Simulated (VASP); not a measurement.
# Ti2S (R3m) in VASP: further runs, part 2 of 2

VASP 6.6.1. The steps go on from the part before.

## 3. Relaxation of cell and atoms, PBE

This run uses another cell than the first one, of 15.60 Å³/atom, 0.970 times its volume.

INCAR reads:

```
  PREC = Accurate
  ENCUT = 600
  EDIFF = 1E-6
  ISMEAR = 0
  SIGMA = 0.1
  LREAL = False
  LASPH = True
  NELM = 60
  ALGO = Normal
  ISIF = 3
  LWAVE = False
  LCHARG = False
  GGA = PE
  IBRION = 2
  NSW = 90
  EDIFFG = -0.04
```

KPOINTS reads:

```
Automatic mesh
0
Gamma
  6 6 6
```

POSCAR reads:

```
Ti2S
1.0
    1.5166059322      0.8756128432      5.8720686108
   -1.5166059322      0.8756128432      5.8720686108
    0.0000000000     -1.7512256864      5.8720686108
Ti S
2 1
Direct
    0.7484000000      0.7484000000      0.7484000000
    0.5849000000      0.5849000000      0.5849000000
    0.0000000000      0.0000000000      0.0000000000
```

Potentials or basis: VASP PAW PBE potentials, release 64 (Ti_sv, S).

Run with:

```console
cat potpaw_PBE.64/Ti_sv/POTCAR potpaw_PBE.64/S/POTCAR > POTCAR
mpirun -np 1 vasp_std > vasp.out
```

OUTCAR:

```text
PREC = Accurate
   ENCUT = 600
   EDIFF = 1E-6
   ISMEAR = 0
   LREAL = False
   LASPH = True
   NELM = 60
   ISIF = 3
   GGA = PE
   IBRION = 2
   NSW = 90
   EDIFFG = -0.04

 ion  position               nearest neighbor table
   1  0.748  0.748  0.748-   3 2.27   3 2.27   3 2.27   2 2.88
   2  0.585  0.585  0.585-   3 2.27   3 2.27   3 2.27   1 2.88
   3  0.000  0.000  0.000-   1 2.27   1 2.27   1 2.27   2 2.27   2 2.27   2 2.27

  LATTYP: Found a trigonal (rhomboedric) cell.
 ALAT       =     6.1276407511
 COS(alpha) =     0.8774851014

  Lattice vectors:

 A1 = (   1.5166059322,   0.8756128432,   5.8720686108)
 A2 = (  -1.5166059322,   0.8756128432,   5.8720686108)
 A3 = (   0.0000000000,  -1.7512256864,   5.8720686108)

Analysis of symmetry for initial positions (statically):
=====================================================================
 Subroutine PRICEL returns:
 Original cell was already a primitive cell.

 Routine SETGRP: Setting up the symmetry group for a
 trigonal (rhombohedral) supercell.

 Subroutine GETGRP returns: Found  6 space group operations
 (whereof  6 operations were pure point group operations)
 out of a pool of 12 trial point group operations.

The static configuration has the point symmetry C_3v.

Analysis of symmetry for dynamics (positions and initial velocities):
=====================================================================
 Subroutine PRICEL returns:
 Original cell was already a primitive cell.

 Routine SETGRP: Setting up the symmetry group for a
 trigonal (rhombohedral) supercell.

 Subroutine GETGRP returns: Found  6 space group operations
 (whereof  6 operations were pure point group operations)
 out of a pool of 12 trial point group operations.

The dynamic configuration has the point symmetry C_3v.

 Subroutine INISYM returns: Found  6 space group operations
[... 134 lines left out ...]
  volume of cell :       46.79
 maximum number of plane-waves:      1574
 NGX is ok and might be reduce to    50
   NGX = 25   NGY = 25   NGZ = 25

--------------------------------------- Ionic step        1  -------------------------------------------

 number of electron      30.0000004 magnetization

 Free energy of the ion-electron system (eV)
  ---------------------------------------------------
  ext. energy  EPLUGINS =         0.00000000
  ---------------------------------------------------
  free energy    TOTEN  =       -21.27279218 eV

  energy without entropy =      -21.26385903  energy(sigma->0) =      -21.26832561

------------------------ aborting loop because EDIFF is reached ----------------------------------------

  FORCE on cell =-STRESS in cart. coord.  units (eV):
  Direction    XX          YY          ZZ          XY          YZ          ZX
  --------------------------------------------------------------------------------------
  -------------------------------------------------------------------------------------
  Total        6.5134468      6.5134468      5.8333665     -0.0000000     -0.0000000      0.0000000
  in kB      223.0458822    223.0458822    199.7572741     -0.0000000     -0.0000000      0.0000000
  external PRESSURE =     215.2830128 kB  Pullay stress =       0.0000000 kB
[... 92 lines left out ...]
  FREE ENERGIE OF THE ION-ELECTRON SYSTEM (eV)
  ---------------------------------------------------
  free  energy   TOTEN  =       -21.9904081159 eV

  energy  without entropy=      -21.9744330078  energy(sigma->0) =      -21.98242056

[... ionic steps 4 to 13 ...]

--------------------------------------- Ionic step       14  -------------------------------------------

 number of electron      29.9999999 magnetization

------------------------ aborting loop because EDIFF is reached ----------------------------------------
[... 69 lines left out ...]
--------------------------------------- Ionic step       16  -------------------------------------------

 number of electron      29.9999999 magnetization

 Free energy of the ion-electron system (eV)
  ---------------------------------------------------
  ext. energy  EPLUGINS =         0.00000000
  ---------------------------------------------------
  free energy    TOTEN  =       -22.56099889 eV

  energy without entropy =      -22.54730886  energy(sigma->0) =      -22.55415387

 E-fermi :   8.9685     XC(G=0): -11.5300

 val. band max:        8.9522669263   @ k =   0.3333   0.3333   0.1667
 cond. band min:       9.0077158222   @ k =   0.3333  -0.0000   0.0000
 fundamental gap:      0.0554488959
 Fermi energy:         8.9685468743

 k-point     1 :       0.0000    0.0000    0.0000
  band No.  band energies     occupation
      1     -48.1582      2.00000
      2     -48.0402      2.00000
      3     -24.6179      2.00000
      4     -24.2646      2.00000
      5     -24.2646      2.00000
      6     -24.2231      2.00000
[... 505 lines left out ...]
      6     -24.3072      2.00000
[... 11 lines left out ...]
     18      11.0330      0.00000
     19      11.2172      0.00000

 [... further k-points ...]
[... 5 lines left out ...]
  --------------------------------------------------------------------------------------
  -------------------------------------------------------------------------------------
  Total        0.0127062      0.0127062     -0.0389365      0.0000000     -0.0000000      0.0000000
  in kB        0.4220267      0.4220267     -1.2932423      0.0000000     -0.0000000      0.0000000
  external PRESSURE =      -0.1497296 kB  Pullay stress =       0.0000000 kB
[... 18 lines left out ...]
  FREE ENERGIE OF THE ION-ELECTRON SYSTEM (eV)
  ---------------------------------------------------
  free  energy   TOTEN  =       -22.5609988915 eV

  energy  without entropy=      -22.5473088577  energy(sigma->0) =      -22.55415387

 reached required accuracy - stopping structural energy minimisation
```

OSZICAR:

```text
N       E                     dE             d eps       ncg     rms          rms(c)
DAV:   1     0.358497441775E+03    0.35850E+03   -0.17133E+04  1216   0.205E+03
DAV:   2     0.217617030675E+02   -0.33674E+03   -0.33042E+03  1225   0.551E+02
DAV:   3    -0.207090631508E+02   -0.42471E+02   -0.41559E+02  2108   0.162E+02
DAV:   4    -0.240283361905E+02   -0.33193E+01   -0.33058E+01  1663   0.435E+01
[... 192 lines left out ...]
DAV:   3    -0.225610743218E+02    0.28626E-05   -0.11245E-03  1786   0.482E-01    0.750E-02
DAV:   4    -0.225610222017E+02    0.52120E-04   -0.69751E-04  1830   0.385E-01    0.432E-02
DAV:   5    -0.225609979614E+02    0.24240E-04   -0.16655E-04  1859   0.179E-01    0.116E-02
DAV:   6    -0.225609988697E+02   -0.90829E-06   -0.20801E-05  1647   0.481E-02    0.834E-03
DAV:   7    -0.225609988915E+02   -0.21743E-07   -0.43993E-06  1294   0.351E-02
  16 F= -.22560999E+02 E0= -.22554154E+02  d E =-.276690E-03
```

CONTCAR:

```text
Ti2S
   1.00000000000000
     1.5855089062570127    0.9153939938184537    5.5393592292584737
    -1.5855089062570127    0.9153939938184537    5.5393592292584737
     0.0000000000000000   -1.8307879876369073    5.5393592292584737
  Ti              S
     2     1
Direct
     0.7659799211712078    0.7659799211712078    0.7659799211712078
     0.5667342511043915    0.5667342511043915    0.5667342511043915
     0.0005858277243949    0.0005858277243949    0.0005858277243949

  0.00000000E+00  0.00000000E+00  0.00000000E+00
  0.00000000E+00  0.00000000E+00  0.00000000E+00
  0.00000000E+00  0.00000000E+00  0.00000000E+00
```

Wall time 22 min (1 thread of Intel Xeon 6975P-C (Granite Rapids), shared host); peak memory 0.43 GiB.

What came out:

| Property | Result |
| --- | --- |
| Free energy | -22.5610 eV |
| Relaxed volume | 16.08 Å³/atom |
| Relaxed cell | a = 5.834 Å, b = 5.834 Å, c = 5.834 Å, α = 31.54°, β = 31.54°, γ = 31.54° |
| Space group after relaxing (to 0.05 Å) | R3m (No. 160) |
| Energy gained by relaxing | 429.4 meV/atom |
| Ionic steps | 16 |
| Pressure after relaxing | 0.0 GPa |
| Largest force after relaxing | 0.019 eV/Å |
| Band gap on the k mesh | zero (band 15 reaches 9.19 eV, above the bottom of band 16 at 8.90 eV) |

Forces in eV/Å, atoms in the order of the input:
```
Ti   0.000  0.000  0.014
Ti   0.000  0.000 -0.019
S    0.000  0.000  0.005
```

The path:
```
step  energy change (eV)  largest force (eV/Å)  pressure (GPa)  volume (Å³)
   1              0.0000                4.1042           21.53        46.79
   2             -0.0699                0.1691          -18.30        62.46
   3             -0.7176                1.0803           -5.89        53.68
   4             -0.7197                1.1680           -5.05        53.33
   5             -0.9957                1.1458           -3.29        51.12
   6             -1.0098                0.9487           13.05        44.53
   7             -1.1968                1.0576            1.46        48.48
   8             -1.2223                0.4444            6.75        46.36
   9             -1.2380                0.7249            4.56        47.14
  10             -1.2297                0.7861           -2.27        49.30
  11             -1.2788                0.0507            0.70        48.16
  12             -1.2868                0.0766           -0.68        48.58
  13             -1.2869                0.0741           -0.63        48.55
  14             -1.2879                0.0609            0.26        48.14
  15             -1.2879                0.0620            0.17        48.20
  16             -1.2882                0.0188           -0.01        48.24
```

Final structure:
```xyz
3
Lattice="1.5855 0.9154 5.5394 -1.5855 0.9154 5.5394 0.0000 -1.8308 5.5394" Properties=species:S:1:pos:R:3 pbc="T T T"
Ti    0.0000    0.0000   12.7291
Ti    0.0000    0.0000    9.4180
S     0.0000    0.0000    0.0097
```

Caveat: the k points lie up to 0.39 Å⁻¹ apart in the final cell.
